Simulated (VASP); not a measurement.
# Sc in VASP: further runs

The runs below take Sc through single point, relaxation of cell and atoms, with PBE.

All numbers are computed with VASP 6.6.1; they aren't measurements. Logs are shortened: lines on timing, memory, paths and dates and some standing lists are left out, and cuts for length are marked.

## 1. The cell of the first run

It takes space group I4/mmm (No. 139, tetragonal). Conventional cell: a = 3.764 Å, b = 3.764 Å, c = 3.526 Å, α = 90.00°, β = 90.00°, γ = 90.00°. Within 4.2 Å of Sc (site symmetry 4/mmm) lie 14 Sc at 3.19 to 3.76 Å.

The cell was generated, and may not be a known phase.

## 2. Single point, PBE

INCAR

```
  PREC = Accurate
  ENCUT = 520
  EDIFF = 1E-7
  ISMEAR = 0
  SIGMA = 0.1
  LREAL = False
  LASPH = True
  NELM = 80
  ALGO = Normal
  ISIF = 2
  LWAVE = False
  LCHARG = False
  GGA = PE
  NBANDS = 12
```

KPOINTS

```
regular mesh
0
Gamma
  6 6 6
```

POSCAR

```
Sc
1.0
   -1.8820382372      1.8820382372      1.7630687571
    1.8820382372     -1.8820382372      1.7630687571
    1.8820382372      1.8820382372     -1.7630687571
Sc
1
Direct
    0.0000000000      0.0000000000      0.0000000000
```

Potentials or basis: VASP PAW PBE potentials, release 64 (Sc_sv).

On the command line:

```sh
$ cat potpaw_PBE.64/Sc_sv/POTCAR > POTCAR
$ mpirun -np 1 vasp_std > vasp.out
```

OUTCAR:

```text
PREC = Accurate
   ENCUT = 520
   EDIFF = 1E-7
   ISMEAR = 0
   LREAL = False
   LASPH = True
   NELM = 80
   ISIF = 2
   GGA = PE

 ion  position               nearest neighbor table
   1  0.000  0.000  0.000-

  LATTYP: Found a body centered tetragonal cell.
 ALAT       =     3.7640764744
 C/A-ratio  =     0.9367868953

  Lattice vectors:

 A1 = (  -1.8820382372,   1.8820382372,   1.7630687571)
 A2 = (   1.8820382372,  -1.8820382372,   1.7630687571)
 A3 = (   1.8820382372,   1.8820382372,  -1.7630687571)

Analysis of symmetry for initial positions (statically):
=====================================================================
 Subroutine PRICEL returns:
 Original cell was already a primitive cell.

 Routine SETGRP: Setting up the symmetry group for a
 body centered tetragonal supercell.

 Subroutine GETGRP returns: Found 16 space group operations
 (whereof 16 operations were pure point group operations)
 out of a pool of 16 trial point group operations.

The static configuration has the point symmetry D_4h.

Analysis of symmetry for dynamics (positions and initial velocities):
=====================================================================
 Subroutine PRICEL returns:
 Original cell was already a primitive cell.

 Routine SETGRP: Setting up the symmetry group for a
 body centered tetragonal supercell.

 Subroutine GETGRP returns: Found 16 space group operations
 (whereof 16 operations were pure point group operations)
 out of a pool of 16 trial point group operations.

The dynamic configuration has the point symmetry D_4h.

 Subroutine INISYM returns: Found 16 space group operations
 (whereof 16 operations are pure point group operations),
 and found     1 'primitive' translations

----------------------------------------------------------------------------------------

                                     Primitive cell

  volume of cell :      24.9796

  direct lattice vectors                    reciprocal lattice vectors
    -1.882038237  1.882038237  1.763068757     0.000000000  0.265669416  0.283596427
     1.882038237 -1.882038237  1.763068757     0.265669416  0.000000000  0.283596427
     1.882038237  1.882038237 -1.763068757     0.265669416  0.265669416  0.000000000

  length of vectors
     3.192576905  3.192576905  3.192576905     0.388596413  0.388596413  0.375713292

  position of ions in fractional coordinates (direct lattice)
     0.000000000  0.000000000  0.000000000

  ion indices of the primitive-cell ions
   primitive index   ion index
                 1           1

----------------------------------------------------------------------------------------

 KPOINTS: regular mesh

Automatic generation of k-mesh.
 Grid dimensions read from file:
 generate k-points for:    6    6    6

 Generating k-lattice:

  Cartesian coordinates                     Fractional coordinates (reciprocal lattice)
     0.000000000  0.044278236  0.047266071     0.166666667 -0.000000000  0.000000000
     0.044278236  0.000000000  0.047266071    -0.000000000  0.166666667  0.000000000
     0.044278236  0.044278236  0.000000000     0.000000000  0.000000000  0.166666667

  Length of vectors
     0.064766069  0.064766069  0.062618882

  Shift w.r.t. Gamma in fractional coordinates (k-lattice)
     0.000000000  0.000000000  0.000000000

 Subroutine IBZKPT returns following result:
 ===========================================

 Found     30 irreducible k-points:

 Following reciprocal coordinates:
            Coordinates               Weight
  0.000000  0.000000  0.000000      1.000000
  0.166667  0.000000 -0.000000      8.000000
  0.333333  0.000000 -0.000000      8.000000
  0.500000  0.000000 -0.000000      4.000000
  0.166667  0.166667 -0.000000      8.000000
  0.333333  0.166667  0.000000     16.000000
[... 16 lines left out ...]
 -0.333333 -0.333333  0.166667      8.000000
 -0.166667 -0.333333  0.166667      8.000000
 [... further k-points ...]
   k-points           NKPTS =     30   k-points in BZ     NKDIM =     30   number of bands    NBANDS=     12
   number of dos      NEDOS =    301   number of ions     NIONS =      1
   total plane-waves  NPLWV =  13824
   dimension x,y,z NGX =    24 NGY =   24 NGZ =   24
   dimension x,y,z NGXF=    48 NGYF=   48 NGZF=   48
   ions per type =               1
   NGX,Y,Z   is equivalent  to a cutoff of  12.50, 12.50, 12.50 a.u.
   NGXF,Y,Z  is equivalent  to a cutoff of  24.99, 24.99, 24.99 a.u.
 SYSTEM =  unknown system
   PREC   = accura    normal or accurate (medium, high low for compatibility)
   ISTART =      0    job   : 0-new  1-cont  2-samecut
   ICHARG =      2    charge: 1-file 2-atom 10-const
   ISPIN  =      1    spin polarized calculation?
   LNONCOLLINEAR =      F non collinear calculations
   LSORBIT =      F    spin-orbit coupling
   LASPH  =      T    aspherical Exc in radial PAW
   ENCUT  =  520.0 eV  38.22 Ry    6.18 a.u.   5.94  5.94  5.94*2*pi/ulx,y,z
[... 64 lines left out ...]
      7       5.2896      0.00000
      8       5.2896      0.00000
      9       6.2687      0.00000
     10       6.7228      0.00000
     11      17.4123      0.00000
     12      17.4123      0.00000

 k-point     2 :       0.1667    0.0000   -0.0000
  band No.  band energies     occupation
      1     -45.9107      2.00000
      2     -24.4336      2.00000
      3     -24.3783      2.00000
      4     -24.3398      2.00000
      5      -0.7688      2.00000
      6       4.7105      0.00000
      7       5.0151      0.00000
      8       5.6328      0.00000
      9       6.3035      0.00000
     10       6.5397      0.00000
     11      16.4959      0.00000
     12      17.1627      0.00000

 k-point     3 :       0.3333    0.0000   -0.0000
  band No.  band energies     occupation
      1     -45.8800      2.00000
      2     -24.6203      2.00000
      3     -24.4410      2.00000
      4     -24.3463      2.00000
      5       0.9841      2.00000
      6       4.1174      0.00000
      7       4.2485      0.00000
      8       6.4854      0.00000
      9       6.7472      0.00000
     10       6.9053      0.00000
     11      12.8247      0.00000
     12      15.0586      0.00000

 k-point     4 :       0.5000    0.0000   -0.0000
  band No.  band energies     occupation
      1     -45.8646      2.00000
      2     -24.7114      2.00000
      3     -24.4721      2.00000
      4     -24.3492      2.00000
      5       1.9755      2.00000
      6       3.8442      0.03915
      7       4.2585      0.00000
      8       6.5092      0.00000
      9       7.0024      0.00000
     10       7.7849      0.00000
     11      10.6680      0.00000
     12      14.0378      0.00000

 k-point     5 :       0.1667    0.1667   -0.0000
  band No.  band energies     occupation
      1     -45.8871      2.00000
      2     -24.5652      2.00000
      3     -24.4142      2.00000
      4     -24.3703      2.00000
      5       0.5520      2.00000
      6       4.3202      0.00000
      7       4.3262      0.00000
      8       6.2114      0.00000
      9       6.5643      0.00000
     10       6.8502      0.00000
     11      14.6347      0.00000
     12      14.8309      0.00000
[... 228 lines left out ...]
      1     -45.8511      2.00000
      2     -24.6437      2.00000
      3     -24.5479      2.00000
      4     -24.4309      2.00000
      5       2.6674      2.00000
      6       3.3452      2.00000
      7       4.5580      0.00000
      8       6.2552      0.00000
      9       6.8320      0.00000
     10       8.4255      0.00000
     11      11.2092      0.00000
     12      12.0964      0.00000

 k-point    22 :      -0.1667    0.5000    0.1667
  band No.  band energies     occupation
      1     -45.8545      2.00000
      2     -24.6812      2.00000
      3     -24.5102      2.00000
      4     -24.4108      2.00000
      5       2.5037      2.00000
      6       3.6169      1.75068
      7       4.4094      0.00000
      8       5.8462      0.00000
      9       7.7173      0.00000
     10       7.8809      0.00000
     11      10.5656      0.00000
     12      13.8909      0.00000

 k-point    23 :      -0.3333   -0.3333    0.1667
  band No.  band energies     occupation
      1     -45.8489      2.00000
      2     -24.6354      2.00000
      3     -24.5662      2.00000
      4     -24.4401      2.00000
      5       2.9084      2.00000
      6       3.2958      2.00000
      7       4.4729      0.00000
      8       6.0104      0.00000
      9       7.1451      0.00000
     10       8.7575      0.00000
     11      11.2074      0.00000
     12      11.5686      0.00000

 k-point    24 :      -0.1667   -0.3333    0.1667
  band No.  band energies     occupation
      1     -45.8669      2.00000
      2     -24.6098      2.00000
      3     -24.4757      2.00000
      4     -24.4208      2.00000
      5       1.6392      2.00000
      6       4.0481      0.00000
      7       4.5983      0.00000
      8       5.6265      0.00000
      9       6.7352      0.00000
     10       7.3632      0.00000
     11      12.8990      0.00000
     12      15.1426      0.00000

 [... further k-points ...]

------------------------ aborting loop because EDIFF is reached ----------------------------------------

  FORCE on cell =-STRESS in cart. coord.  units (eV):
  Direction    XX          YY          ZZ          XY          YZ          ZX
  --------------------------------------------------------------------------------------
  -------------------------------------------------------------------------------------
  Total       -0.0270499     -0.0270499      0.0323467      0.0000000      0.0000000     -0.0000000
  in kB       -1.7349595     -1.7349595      2.0746955      0.0000000      0.0000000     -0.0000000
  external PRESSURE =      -0.4650745 kB  Pullay stress =       0.0000000 kB

 VOLUME and BASIS-vectors are now :
 -----------------------------------------------------------------------------
  energy-cutoff  :      520.00
  volume of cell :       24.98
      direct lattice vectors                 reciprocal lattice vectors
    -1.882038237  1.882038237  1.763068757     0.000000000  0.265669416  0.283596427
     1.882038237 -1.882038237  1.763068757     0.265669416  0.000000000  0.283596427
     1.882038237  1.882038237 -1.763068757     0.265669416  0.265669416  0.000000000

 POSITION                                       TOTAL-FORCE (eV/Angst)
 -----------------------------------------------------------------------------------
      0.00000      0.00000      0.00000        -0.000000     -0.000000      0.000000
 -----------------------------------------------------------------------------------
    total drift:                                0.000000      0.000000      0.000000

  FREE ENERGIE OF THE ION-ELECTRON SYSTEM (eV)
  ---------------------------------------------------
  free  energy   TOTEN  =        -6.1515434400 eV

  energy  without entropy=       -6.1356013853  energy(sigma->0) =       -6.14357241
```

Run time: 15 s. Hardware: 1 thread of Intel Xeon 8259CL, shared host; peak memory 0.14 GiB.

What came out:

```yaml
Free_energy: -6.1515 eV
Pressure: 0.0 GPa
Band_gap_on_the_k_mesh: zero (an odd number of electrons rules out a gap without spin polarisation)
```

Stress tensor (GPa, compression positive):
```
-0.17  0.00  0.00
 0.00 -0.17  0.00
 0.00  0.00  0.21
```

Caveat: the k points lie up to 0.41 Å⁻¹ apart, too coarse for converged energies and pressures of a metal.

## 3. Relaxation of cell and atoms, PBE

This run uses another cell than the first one, of 24.66 Å³/atom.

INCAR

```
SYSTEM = Sc
ALGO     = Fast           ! electronic algorithm
EDIFF    = 1E-7           ! SCF threshold, eV
EDIFFG   = -0.04          ! ionic threshold
ENCUT    = 600            ! plane-wave cutoff, eV
GGA      = PE             ! functional
IBRION   = 2              ! ionic algorithm
ISIF     = 3              ! what is computed and relaxed
ISMEAR   = 0              ! smearing method
LASPH    = .TRUE.         ! aspherical terms in the spheres
LCHARG   = .FALSE.        ! write CHGCAR
LREAL    = .FALSE.        ! projectors in reciprocal space
LWAVE    = .FALSE.        ! write WAVECAR
NELM     = 60             ! most SCF steps
NSW      = 90             ! ionic steps
PREC     = Accurate       ! precision mode
SIGMA    = 0.1            ! smearing width, eV
```

KPOINTS

```
k-points
0
G
  6 6 6
  0 0 0
```

POSCAR

```
Sc
1.0
   -1.8764809075      1.8764809075      1.7506217274
    1.8764809075     -1.8764809075      1.7506217274
    1.8764809075      1.8764809075     -1.7506217274
Sc
1
Direct
    0.0000000000      0.0000000000      0.0000000000
```

Potentials or basis: VASP PAW PBE potentials, release 64 (Sc_sv).

On the command line:

```sh
$ cat potpaw_PBE.64/Sc_sv/POTCAR > POTCAR
$ mpirun -np 1 vasp_std > vasp.out
```

Wall time 62 s (1 thread of Intel Xeon 8259CL, shared host); peak memory 0.16 GiB.

The run converged. Its results:

```
Free energy                           : -6.1516 eV
Relaxed volume                        : 25.00 Å³/atom
Relaxed cell                          : a = 3.193 Å, b = 3.193 Å, c = 3.193 Å, α = 107.71°, β = 107.71°, γ = 113.05°
Space group after relaxing (to 0.1 Å) : I4/mmm (No. 139)
Energy gained by relaxing             : 0.8 meV/atom
Ionic steps                           : 3
Pressure after relaxing               : -0.1 GPa
Band gap on the k mesh                : zero (an odd number of electrons rules out a gap without spin polarisation)
```

Stress tensor (GPa, compression positive):
```
-0.22  0.00  0.00
 0.00 -0.22  0.00
 0.00  0.00  0.18
```

The path:
```csv
step,energy change (eV),largest force (eV/Å),pressure (GPa),volume (Å³)
1,0.0000,0.0000,0.71,24.66
2,-0.0008,0.0000,-0.15,25.05
3,-0.0008,0.0000,-0.09,25.00
```

Final structure:
```
Sc
1.0
    -1.88355    1.88355    1.76142
     1.88355   -1.88355    1.76142
     1.88355    1.88355   -1.76142
Sc
1
Direct
  0.00000 0.00000 0.00000
```

Levels at points of the mesh, in eV from the Fermi level:
```csv
k point,band 2,band 3,band 4,band 5,band 6,band 7,band 8,band 9
"(0.00, 0.00, 0.00)",-28.05,-28.05,-28.03,-5.19,1.18,1.60,1.60,2.56
"(0.50, 0.00, 0.00)",-28.41,-28.17,-28.05,-1.72,0.14,0.56,2.81,3.31
"(0.50, 0.50, 0.00)",-28.42,-28.13,-28.04,-1.80,0.22,0.63,2.48,2.98
"(0.50, 0.50, 0.50)",-28.32,-28.32,-28.25,-1.25,-1.11,3.78,3.78,3.86
```

Caveat: the k points lie up to 0.41 Å⁻¹ apart in the final cell, too coarse for converged energies and pressures of a metal.

## 4. Single point, PBE

INCAR

```
PREC = Accurate
ENCUT = 520
EDIFF = 1E-6
ISMEAR = 0
SIGMA = 0.1
LREAL = False
LASPH = True
NELM = 80
ALGO = Normal
ISIF = 2
LWAVE = False
LCHARG = False
GGA = PE
NBANDS = 30
```

KPOINTS

```
regular mesh
0
Gamma
  4 4 2
```

POSCAR

```
Sc
1.0
    2.6570052189     -2.6504802682      0.0000000000
    2.6570052189      2.6504802682      0.0000000000
    0.0000000000      0.0000000000      7.0024869097
Sc
4
Direct
    0.2499572233      0.7500427767      0.8749916589
    0.7499572233      0.2500427767      0.6250083411
    0.2500427767      0.7499572233      0.3749916589
    0.7500427767      0.2499572233      0.1250083411
```

On the command line:

```sh
$ cat potpaw_PBE.64/Sc_sv/POTCAR > POTCAR
$ mpirun -np 1 vasp_std > vasp.out
```

Wall time 76 s (1 thread of Intel Xeon 8259CL, shared host); peak memory 0.2 GiB.

It converged, with:

```yaml
Free_energy: -24.6244 eV
Pressure: 0.0 GPa
Band_gap_on_the_k_mesh: zero (bands 22 and 23 overlap by 0.79 eV)
```

Stress tensor (GPa, compression positive):
```
 0.05  0.00  0.00
 0.00  0.28  0.00
 0.00  0.00 -0.20
```

Levels at points of the mesh, in eV from the Fermi level:
```csv
k point,band 19,band 20,band 21,band 22,band 23,band 24,band 25,band 26
"(0.00, 0.00, 0.00)",-2.24,-1.30,-1.14,0.67,0.67,1.19,1.41,1.41
"(0.50, 0.00, 0.00)",-1.75,-1.75,0.13,0.13,0.51,0.51,0.57,0.57
"(0.50, 0.50, 0.00)",-0.29,-0.29,-0.28,-0.28,-0.10,-0.10,0.19,0.22
"(0.00, 0.00, 0.50)",-0.96,-0.96,-0.76,-0.76,1.40,1.40,1.41,1.41
"(0.50, 0.00, 0.50)",-2.09,-2.09,0.26,0.26,0.26,0.26,0.63,0.63
"(0.50, 0.50, 0.50)",-1.06,-1.06,-0.14,-0.14,-0.12,-0.12,0.21,0.21
```

Caveat: the k points lie up to 0.45 Å⁻¹ apart, too coarse for converged energies and pressures of a metal.

## 5. Relaxation of cell and atoms, PBE

INCAR

```
PREC = Accurate
ENCUT = 600
EDIFF = 1E-7
ISMEAR = 0
SIGMA = 0.1
LREAL = F
LASPH = T
NELM = 100
ALGO = Fast
ISIF = 3
LWAVE = F
LCHARG = F
GGA = PE
IBRION = 2
NSW = 100
EDIFFG = -0.01
```

KPOINTS

```
regular mesh
0
Gamma
  22 22 22
```

POSCAR

```
Sc
1.0
   -1.8820382372      1.8820382372      1.7630687571
    1.8820382372     -1.8820382372      1.7630687571
    1.8820382372      1.8820382372     -1.7630687571
Sc
1
Direct
    0.0000000000      0.0000000000      0.0000000000
```

On the command line:

```sh
$ cat potpaw_PBE.64/Sc_sv/POTCAR > POTCAR
$ mpirun -np 1 vasp_std > vasp.out
```

Wall time 32 min (1 thread of Intel Xeon 8259CL, shared host); peak memory 0.4 GiB.

Results (log left out):

```yaml
Free_energy: -6.1512 eV
Relaxed_volume: 24.91 Å³/atom
Relaxed_cell: a = 3.187 Å, b = 3.187 Å, c = 3.187 Å, α = 108.98°, β = 108.98°, γ = 110.45°
Space_group_after_relaxing_to_0.1_Å: Im-3m (No. 229)
Energy_gained_by_relaxing: 1.1 meV/atom
Ionic_steps: 6
Pressure_after_relaxing: 0.0 GPa
Band_gap_on_the_k_mesh: zero (an odd number of electrons rules out a gap without spin polarisation)
```

The path:
```csv
step,energy change (eV),largest force (eV/Å),pressure (GPa),volume (Å³)
1,0.0000,0.0000,-0.20,24.98
2,-0.0002,0.0000,0.06,24.87
3,-0.0002,0.0000,0.17,24.81
4,-0.0004,0.0000,0.16,24.82
5,-0.0008,0.0000,0.08,24.85
6,-0.0011,0.0000,-0.04,24.91
```

Final structure:
```
Sc
1.0
    -1.85110    1.85110    1.81766
     1.85110   -1.85110    1.81766
     1.85110    1.85110   -1.81766
Sc
1
Direct
  0.00000 0.00000 0.00000
```

Levels at points of the mesh, in eV from the Fermi level:
| k point | band 1 | band 2 | band 3 | band 4 | band 5 | band 6 | band 7 | band 8 | band 9 |
| --- | --- | --- | --- | --- | --- | --- | --- | --- | --- |
| (0.00, 0.00, 0.00) | -49.62 | -28.04 | -28.04 | -28.03 | -5.22 | 1.36 | 1.47 | 1.47 | 2.76 |
| (0.50, 0.00, 0.00) | -49.56 | -28.41 | -28.16 | -28.04 | -1.76 | 0.24 | 0.46 | 2.82 | 3.15 |
| (0.50, 0.50, 0.00) | -49.56 | -28.42 | -28.15 | -28.04 | -1.78 | 0.37 | 0.37 | 2.71 | 3.08 |
| (0.50, 0.50, 0.50) | -49.52 | -28.31 | -28.31 | -28.29 | -1.22 | -1.18 | 3.80 | 3.80 | 3.83 |

## 6. Overview

```tsv
task	cell	k mesh	cutoff (eV)	gap on the mesh (eV)	pressure (GPa)	relaxed volume (Å³/atom)
single point	a = 3.193 Å, angles 107.8, 107.8, 113.0°, 1 atom, atomic positions A	6 × 6 × 6	520	none	0.0	-
relaxation of cell and atoms	relaxed from a = 3.179 Å, angles 107.7, 107.7, 113.2°, 1 atom, atomic positions A	6 × 6 × 6	600	none	-0.1	25.00
single point	a = 3.753, b = 3.753, c = 7.002 Å, angles 90.0, 90.0, 89.9°, 4 atoms, atomic positions B	4 × 4 × 2	520	none	0.0	-
relaxation of cell and atoms	relaxed from a = 3.193 Å, angles 107.8, 107.8, 113.0°, 1 atom, atomic positions A	22 × 22 × 22	600	none	0.0	24.91
```

Alike in all rows: level PBE; potentials or basis VASP PAW PBE potentials, release 64 (Sc_sv); no spin polarisation; smearing gaussian 0.1 eV.

Caveats: some runs use coarse meshes.

Absolute energies hang on the potentials; compare differences alone.
